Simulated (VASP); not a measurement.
Here is a VASP 6.6.1 calculation.

Contents of POSCAR:

```
SiMo3
1.0
    4.8836442040      0.0000000000      0.0000000000
    0.0000000000      4.8836442040      0.0000000000
    0.0000000000      0.0000000000      4.8836442040
Si Mo
2 6
Direct
    0.0000000000      0.0000000000      0.0000000000
    0.5000000000      0.5000000000      0.5000000000
    0.2500000000      0.0000000000      0.5000000000
    0.5000000000      0.7500000000      0.0000000000
    0.7500000000      0.0000000000      0.5000000000
    0.5000000000      0.2500000000      0.0000000000
    0.0000000000      0.5000000000      0.7500000000
    0.0000000000      0.5000000000      0.2500000000
```

The input INCAR.step1:

```
ALGO     = Normal         # electronic algorithm
EDIFF    = 1E-4           # SCF threshold, eV
ENCUT    = 520            # plane-wave cutoff, eV
GGA      = PE             # functional
ISMEAR   = -1             # smearing method
LASPH    = True           # aspherical terms in the spheres
LCHARG   = False          # write CHGCAR
LREAL    = False          # projectors in reciprocal space
LWAVE    = True           # write WAVECAR
NBANDS   = 56             # bands
NELM     = 60             # most SCF steps
PREC     = Accurate       # precision mode
SIGMA    = 0.1            # smearing width, eV
```

INCAR.step2

```
ALGO     = Normal         # electronic algorithm
EDIFF    = 1E-6           # SCF threshold, eV
ENCUT    = 520            # plane-wave cutoff, eV
ISIF     = 2              # what is computed and relaxed
ISMEAR   = -1             # smearing method
ISTART   = 1            
LASPH    = True           # aspherical terms in the spheres
LCHARG   = False          # write CHGCAR
LMIXTAU  = True         
LREAL    = False          # projectors in reciprocal space
LWAVE    = False          # write WAVECAR
METAGGA  = R2SCAN         # meta-GGA
NBANDS   = 56             # bands
NELM     = 60             # most SCF steps
PREC     = Accurate       # precision mode
SIGMA    = 0.1            # smearing width, eV
```

File KPOINTS:

```
k-points
0
Gamma
  7 7 7
```

Potentials or basis: VASP PAW PBE potentials, release 64 (Si, Mo_sv).

Launch:

```bash
$ cat potpaw_PBE.64/Si/POTCAR potpaw_PBE.64/Mo_sv/POTCAR > POTCAR
$ cp INCAR.step1 INCAR
$ mpirun -np 1 vasp_std > vasp.out
$ cp INCAR.step2 INCAR
$ mpirun -np 1 vasp_std > vasp.out
```

Problem. Estimate the pressure.

Solution. 1.0 GPa.

Problem. Predict the band gap on the k mesh.

Solution. Zero (bands 46 and 47 overlap by 2.16 eV).

Caveat: the PAW data sets were made with another functional, which shifts forces and pressure a little.

Cost: the r2SCAN single point behind this (8 atoms in its input) took 5.3 min (wall time) on one MPI rank of AMD EPYC 7R13 (Zen 3). The host was shared with other jobs, which can slow a run.
